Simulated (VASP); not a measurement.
# ScWSe2O2 (P6mm) in VASP: single point with PBE

Aim: the single point of ScWSe2O2 with PBE.

Everything below comes from runs of VASP 6.6.1. Logs are shortened: lines on timing, memory, paths and dates and some standing lists are left out, and cuts for length are marked.

## (1) The cell of the first run

The structure is hexagonal, space group P6mm (No. 183). Conventional cell: a = 4.581 Å, b = 4.581 Å, c = 5.339 Å, α = 90.00°, β = 90.00°, γ = 120.00°. Sc (site symmetry 6mm) has 2 W at 2.62 to 2.72 Å and 6 Se at 2.70 Å within 3.5 Å. Within 3.5 Å of W (site symmetry 6mm) lie 2 Sc at 2.62 to 2.72 Å and 6 O at 2.65 Å and 6 Se at 3.38 Å. Se (site symmetry 3m) has 1 O at 2.02 Å and 3 Se at 2.65 Å and 3 Sc at 2.70 Å within 2.7 Å. Within 2.7 Å of O (site symmetry 3m) lie 1 Se at 2.02 Å and 3 O at 2.65 Å and 3 W at 2.65 Å.

The cell was generated, and may not be a known phase.

## (2) Single point, PBE

INCAR reads:

```
SYSTEM = ScWSe2O2
PREC = Accurate
ENCUT = 600
EDIFF = 1E-6
ISMEAR = 0
SIGMA = 0.15
LREAL = .False.
LASPH = .True.
NELM = 120
ALGO = Normal
ISIF = 2
LWAVE = .False.
LCHARG = .False.
GGA = PE
NBANDS = 34
GGA_COMPAT = .False.
```

KPOINTS reads:

```
regular mesh
0
Gamma
  3 3 2
  0 0 0
```

POSCAR reads:

```
ScWSe2O2
1.0
    4.5814043516      0.0000000028      0.0000000000
   -2.2907021783      3.9676125521      0.0000000000
    0.0000000000      0.0000000000      5.3393035790
Sc W Se O
1 1 2 2
Direct
    0.0000000000      0.0000000000      0.2656445299
    0.0000000000      0.0000000000      0.7565380904
    0.3333333333      0.6666666667      0.3626285015
    0.6666666667      0.3333333333      0.3626285015
    0.3333333333      0.6666666667      0.7403513933
    0.6666666667      0.3333333333      0.7403513933
```

Potentials or basis: VASP PAW PBE potentials, release 64 (Sc_sv, W_sv, Se, O).

Command:

```
$ cat potpaw_PBE.64/Sc_sv/POTCAR potpaw_PBE.64/W_sv/POTCAR potpaw_PBE.64/Se/POTCAR potpaw_PBE.64/O/POTCAR > POTCAR
$ mpirun -np 1 vasp_std > vasp.out
```

OUTCAR:

```text
SYSTEM = ScWSe2O2
   PREC = Accurate
   ENCUT = 600
   EDIFF = 1E-6
   ISMEAR = 0
   LREAL = .False.
   LASPH = .True.
   NELM = 120
   ISIF = 2
   GGA = PE

 ion  position               nearest neighbor table
   1  0.000  0.000  0.266-   2 2.62   3 2.70   4 2.70   4 2.70   3 2.70   4 2.70   3 2.70   2 2.72

   2  0.000  0.000  0.757-   1 2.62   5 2.65   6 2.65   6 2.65   5 2.65   6 2.65   5 2.65   1 2.72

   3  0.333  0.667  0.363-   5 2.02   4 2.65   4 2.65   4 2.65   1 2.70   1 2.70   1 2.70
   4  0.667  0.333  0.363-   6 2.02   3 2.65   3 2.65   3 2.65   1 2.70   1 2.70   1 2.70
   5  0.333  0.667  0.740-   3 2.02   2 2.65   2 2.65   2 2.65
   6  0.667  0.333  0.740-   4 2.02   2 2.65   2 2.65   2 2.65

  LATTYP: Found a hexagonal cell.
 ALAT       =     4.5814043516
 C/A-ratio  =     1.1654294555

  Lattice vectors:

 A1 = (   4.5814043516,   0.0000000028,   0.0000000000)
 A2 = (  -2.2907021783,   3.9676125521,   0.0000000000)
 A3 = (   0.0000000000,   0.0000000000,   5.3393035790)

Analysis of symmetry for initial positions (statically):
=====================================================================
 Subroutine PRICEL returns:
 Original cell was already a primitive cell.

 Routine SETGRP: Setting up the symmetry group for a
 hexagonal supercell.

 Subroutine GETGRP returns: Found 12 space group operations
 (whereof 12 operations were pure point group operations)
 out of a pool of 24 trial point group operations.

The static configuration has the point symmetry C_6v.

Analysis of symmetry for dynamics (positions and initial velocities):
=====================================================================
 Subroutine PRICEL returns:
 Original cell was already a primitive cell.

 Routine SETGRP: Setting up the symmetry group for a
 hexagonal supercell.

 Subroutine GETGRP returns: Found 12 space group operations
 (whereof 12 operations were pure point group operations)
 out of a pool of 24 trial point group operations.

The dynamic configuration has the point symmetry C_6v.

 Subroutine INISYM returns: Found 12 space group operations
 (whereof 12 operations are pure point group operations),
 and found     1 'primitive' translations

----------------------------------------------------------------------------------------

                                     Primitive cell

  volume of cell :      97.0538

  direct lattice vectors                    reciprocal lattice vectors
     4.581404352  0.000000003  0.000000000     0.218273683  0.126020370  0.000000000
    -2.290702178  3.967612552  0.000000000    -0.000000000  0.252040739  0.000000000
     0.000000000  0.000000000  5.339303579     0.000000000  0.000000000  0.187290343

  length of vectors
     4.581404352  4.581404352  5.339303579     0.252040739  0.252040739  0.187290343

  position of ions in fractional coordinates (direct lattice)
     0.000000000  0.000000000  0.265644530
     0.000000000  0.000000000  0.756538090
     0.333333333  0.666666667  0.362628501
     0.666666667  0.333333333  0.362628501
     0.333333333  0.666666667  0.740351393
     0.666666667  0.333333333  0.740351393

  ion indices of the primitive-cell ions
   primitive index   ion index
                 1           1
                 2           2
                 3           3
                 4           4
                 5           5
                 6           6

----------------------------------------------------------------------------------------

 KPOINTS: regular mesh

Automatic generation of k-mesh.
 Grid dimensions read from file:
 generate k-points for:    3    3    2

 Generating k-lattice:

  Cartesian coordinates                     Fractional coordinates (reciprocal lattice)
     0.072757894  0.042006790  0.000000000     0.333333333 -0.000000000  0.000000000
    -0.000000000  0.084013580  0.000000000     0.000000000  0.333333333  0.000000000
     0.000000000  0.000000000  0.093645172     0.000000000  0.000000000  0.500000000

  Length of vectors
     0.084013580  0.084013580  0.093645172

  Shift w.r.t. Gamma in fractional coordinates (k-lattice)
     0.000000000  0.000000000  0.000000000

 Subroutine IBZKPT returns following result:
 ===========================================

 Found      6 irreducible k-points:

 Following reciprocal coordinates:
            Coordinates               Weight
  0.000000  0.000000  0.000000      1.000000
  0.333333  0.000000  0.000000      6.000000
  0.333333  0.333333  0.000000      2.000000
  0.000000  0.000000  0.500000      1.000000
  0.333333  0.000000  0.500000      6.000000
  0.333333  0.333333  0.500000      2.000000
   k-points           NKPTS =      6   k-points in BZ     NKDIM =      6   number of bands    NBANDS=     34
   number of dos      NEDOS =    301   number of ions     NIONS =      6
   total plane-waves  NPLWV =  76800
   dimension x,y,z NGX =    40 NGY =   40 NGZ =   48
   dimension x,y,z NGXF=    80 NGYF=   80 NGZF=   96
   ions per type =               1   1   2   2
   NGX,Y,Z   is equivalent  to a cutoff of  14.51, 14.51, 14.95 a.u.
   NGXF,Y,Z  is equivalent  to a cutoff of  29.03, 29.03, 29.89 a.u.
 SYSTEM =  ScWSe2O2
   PREC   = accura    normal or accurate (medium, high low for compatibility)
   ISTART =      0    job   : 0-new  1-cont  2-samecut
   ICHARG =      2    charge: 1-file 2-atom 10-const
   ISPIN  =      1    spin polarized calculation?
   LNONCOLLINEAR =      F non collinear calculations
   LSORBIT =      F    spin-orbit coupling
   LASPH  =      T    aspherical Exc in radial PAW
   ENCUT  =  600.0 eV  44.10 Ry    6.64 a.u.   9.15  9.15 10.66*2*pi/ulx,y,z
   NELM   =    120;   NELMIN=  2; NELMDL= -5     # of ELM steps
   EDIFF  = 0.1E-05   stopping-criterion for ELM
   LREAL  =      F    real-space projection
   EDIFFG = 0.1E-04   stopping-criterion for IOM
   NSW    =      0    number of steps for IOM
   IBRION =     -1    ionic relax: 0-MD 1-quasi-New 2-CG
   NFREE  =      0    steps in history (QN), initial steepest desc. (CG)
   ISIF   =      2    stress and relaxation
   ISYM   =      2    0-nonsym 1-usesym 2-fastsym
   POTIM  = 0.5000    time-step for ionic-motion
   TEBEG  =    0.0;   TEEND  =   0.0 temperature during run
   PSTRESS=    0.0 pullay stress
   NELECT =      49.0000    total number of electrons
   NUPDOWN=      -1.0000    fix difference up-down
   EMIN   =  10.00;   EMAX   =-10.00  energy-range for DOS
   EFERMI =   0.00;   METHOD = LEGACY
   ISMEAR =     0;   SIGMA  =   0.15  broadening in eV -4-tet -1-fermi 0-gaus
   EFERMI_NEDOS =   21; number of points for ismear=-14 and -15
   IALGO  =     38    algorithm
   IMIX   =      4    mixing-type and parameters
     AMIX     =   0.40;   BMIX     =  1.00
     AMIX_MAG =   1.60;   BMIX_MAG =  1.00
  volume/ion in A,a.u.               =      16.18       109.16
  Fermi-wavevector in a.u.,A,eV,Ry     =   1.303575  2.463400 23.120486  1.699308
  Thomas-Fermi vector in A             =   2.434568
   LORBIT       =      0    0 simple, 1 ext, 2 COOP (PROOUT), +10 PAW based schemes
   GGA     = PE    functional components
   LHFCALC =     F    Hartree Fock is set to
   AEXX    =    0.0000 exact exchange contribution
   IVDW    =     0    specifies the selected vdW correction
   LEPSILON=     F    determine dielectric tensor
   LRPA    =     F    only Hartree local field effects (RPA)
 non-spin polarized calculation
 Gauss-broadening in eV      SIGMA  =   0.15
  energy-cutoff  :      600.00
  volume of cell :       97.05
 maximum number of plane-waves:      3256
 NGX is ok and might be reduce to    40

 number of electron      48.9999998 magnetization

 Free energy of the ion-electron system (eV)
  ---------------------------------------------------
  ext. energy  EPLUGINS =         0.00000000
  ---------------------------------------------------
  free energy    TOTEN  =       -33.68409329 eV

  energy without entropy =      -33.61042508  energy(sigma->0) =      -33.64725919

 E-fermi :   5.7798     XC(G=0): -10.9116

 val. band max:        5.7446175765   @ k =   0.3333   0.0000   0.5000
 cond. band min:       5.8438995854   @ k =   0.3333   0.3333   0.0000
 fundamental gap:      0.0992820089
 Fermi energy:         5.7798300595

 k-point     1 :       0.0000    0.0000    0.0000
  band No.  band energies     occupation
      1     -69.2899      2.00000
      2     -42.7324      2.00000
      3     -33.6596      2.00000
      4     -33.6596      2.00000
      5     -32.8675      2.00000
      6     -21.5077      2.00000
[... 26 lines left out ...]
     33       9.8812      0.00000
     34       9.8812      0.00000

 k-point     2 :       0.3333    0.0000    0.0000
  band No.  band energies     occupation
      1     -69.2899      2.00000
      2     -42.7317      2.00000
      3     -33.6630      2.00000
      4     -33.6603      2.00000
      5     -32.8672      2.00000
      6     -21.5059      2.00000
[... 26 lines left out ...]
     33      10.1147      0.00000
     34      10.6276      0.00000

 k-point     3 :       0.3333    0.3333    0.0000
  band No.  band energies     occupation
      1     -69.2899      2.00000
      2     -42.7313      2.00000
      3     -33.6626      2.00000
      4     -33.6626      2.00000
      5     -32.8670      2.00000
      6     -21.5040      2.00000
[... 26 lines left out ...]
     33       9.2484      0.00000
     34      10.0644      0.00000

 k-point     4 :       0.0000    0.0000    0.5000
  band No.  band energies     occupation
      1     -69.2899      2.00000
      2     -42.7354      2.00000
      3     -33.6595      2.00000
      4     -33.6595      2.00000
      5     -32.8472      2.00000
      6     -21.5708      2.00000
[... 26 lines left out ...]
     33       8.3177      0.00000
     34      10.0795      0.00000

 k-point     5 :       0.3333    0.0000    0.5000
  band No.  band energies     occupation
      1     -69.2899      2.00000
      2     -42.7347      2.00000
      3     -33.6629      2.00000
      4     -33.6602      2.00000
      5     -32.8470      2.00000
      6     -21.5681      2.00000
[... 26 lines left out ...]
     33       9.1951      0.00000
     34      10.1451      0.00000

 k-point     6 :       0.3333    0.3333    0.5000
  band No.  band energies     occupation
      1     -69.2899      2.00000
      2     -42.7343      2.00000
      3     -33.6625      2.00000
      4     -33.6625      2.00000
      5     -32.8468      2.00000
      6     -21.5665      2.00000
[... 26 lines left out ...]
     33       8.7983      0.00000
     34       9.4567      0.00000

------------------------ aborting loop because EDIFF is reached ----------------------------------------

  FORCE on cell =-STRESS in cart. coord.  units (eV):
  Direction    XX          YY          ZZ          XY          YZ          ZX
  --------------------------------------------------------------------------------------
  -------------------------------------------------------------------------------------
  Total        0.0092818      0.0092818      0.1271893     -0.0000000      0.0000000     -0.0000000
  in kB        0.1532246      0.1532246      2.0996583     -0.0000000      0.0000000     -0.0000000
  external PRESSURE =       0.8020358 kB  Pullay stress =       0.0000000 kB

 VOLUME and BASIS-vectors are now :
 -----------------------------------------------------------------------------
  energy-cutoff  :      600.00
  volume of cell :       97.05
      direct lattice vectors                 reciprocal lattice vectors
     4.581404352  0.000000003  0.000000000     0.218273683  0.126020370  0.000000000
    -2.290702178  3.967612552  0.000000000    -0.000000000  0.252040739  0.000000000
     0.000000000  0.000000000  5.339303579     0.000000000  0.000000000  0.187290343

 POSITION                                       TOTAL-FORCE (eV/Angst)
 -----------------------------------------------------------------------------------
      0.00000      0.00000      1.41836        -0.000000      0.000000      0.004175
      0.00000      0.00000      4.03939        -0.000000      0.000000      0.031455
     -0.00000      2.64508      1.93618        -0.000000     -0.000000     -0.049974
      2.29070      1.32254      1.93618         0.000000      0.000000     -0.049974
     -0.00000      2.64508      3.95296         0.000000      0.000000      0.032159
      2.29070      1.32254      3.95296        -0.000000     -0.000000      0.032159
 -----------------------------------------------------------------------------------
    total drift:                                0.000000      0.000000      0.000322

  FREE ENERGIE OF THE ION-ELECTRON SYSTEM (eV)
  ---------------------------------------------------
  free  energy   TOTEN  =       -33.6840932917 eV

  energy  without entropy=      -33.6104250835  energy(sigma->0) =      -33.64725919
```

Run time: 57 s. Hardware: 1 thread of Intel Xeon 8481C, shared host; peak memory 0.27 GiB.

Results:

```
Free energy            : -33.6841 eV
Pressure               : 0.1 GPa
Largest force          : 0.050 eV/Å
Band gap on the k mesh : zero (an odd number of electrons rules out a gap without spin polarisation)
```

Forces on the atoms (eV/Å):
```
Sc   0.000  0.000  0.004
W    0.000  0.000  0.031
Se   0.000  0.000 -0.050
Se   0.000  0.000 -0.050
O    0.000  0.000  0.032
O    0.000  0.000  0.032
```

Levels at points of the mesh, in eV from the Fermi level:
| k point | band 22 | band 23 | band 24 | band 25 | band 26 | band 27 |
| --- | --- | --- | --- | --- | --- | --- |
| (0.00, 0.00, 0.00) | -1.67 | -1.67 | 0.09 | 0.18 | 0.18 | 1.14 |
| (0.00, 0.00, 0.50) | -1.60 | -1.60 | 0.25 | 0.71 | 0.71 | 1.53 |

Caveat: the k points lie up to 0.59 Å⁻¹ apart, too coarse for converged energies and pressures of a metal; spin-orbit coupling is left out, which moves the levels of the heavy elements; an odd number of electrons without spin polarisation forces a metal; a magnetic or distorted state may lie lower.

The gap in the log of VASP goes by the Fermi energy; the results here count the filled bands.